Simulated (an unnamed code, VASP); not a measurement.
## Ca: VASP beside the unnamed code

Contents of INCAR:

```
SYSTEM = Ca
PREC = Accurate
ENCUT = 500
EDIFF = 1E-6
ISMEAR = -1
SIGMA = 0.1
LREAL = .FALSE.
LASPH = .TRUE.
NELM = 120
ALGO = Normal
ISIF = 2
LWAVE = .FALSE.
LCHARG = .TRUE.
GGA = RP
LELF = .TRUE.
LVHAR = .TRUE.
NBANDS = 17
GGA_COMPAT = .FALSE.
```

Contents of KPOINTS:

```
Automatic mesh
0
G
  7 7 7
  0 0 0
```

File POSCAR:

```
Ca
1.0
    0.0000000000      4.5045338339      4.5045338339
    4.5045338339      0.0000000000      4.5045338339
    4.5045338339      4.5045338339      0.0000000000
Ca
2
Direct
    0.1250000000      0.1250000000      0.1250000000
    0.8750000000      0.8750000000      0.8750000000
```

Input for the unnamed code:

```yaml
crystal:
  lattice:
    - [0.0, 4.5045338339, 4.5045338339]
    - [4.5045338339, 0.0, 4.5045338339]
    - [4.5045338339, 4.5045338339, 0.0]
  atoms:
    - { symbol: Ca, position: [0.125, 0.125, 0.125] }
    - { symbol: Ca, position: [0.875, 0.875, 0.875] }
hamiltonian:
  xc: rpbe
  pseudopotentials:
    kind: paw
    paw:
      Ca: "pseudopotentials/Ca.paw"
basis:
  ecutwfc: 420
  fft_grid_basis: typed
kpoints:
  mp_grid: { grid: [7, 7, 7], shift: [0, 0, 0] }
magnetization:
  spin_polarized: false
scf:
  occupations: { method: fermi_dirac, width: 0.1 }
  lower_state_search: "off"
output:
  stress: true
```

Alike in both runs: task single point; functional RPBE; k mesh 7 × 7 × 7; occupations fermi-dirac, width 0.1 eV; no spin polarisation.

```csv
,VASP,unnamed code
version,VASP 6.6.1,unnamed code
potentials or method,"VASP PAW PBE potentials, release 64 (Ca_sv)","plane waves (420 eV) with PAW, scalar-relativistic"
plane-wave cutoff (eV),500,420
valence electrons in the cell,20,20
```

```tsv
	VASP	unnamed code	unnamed code less VASP
pressure (GPa)	-0.2	-0.2	+0.01
```

VASP's potentials were made for PBE, not for RPBE.
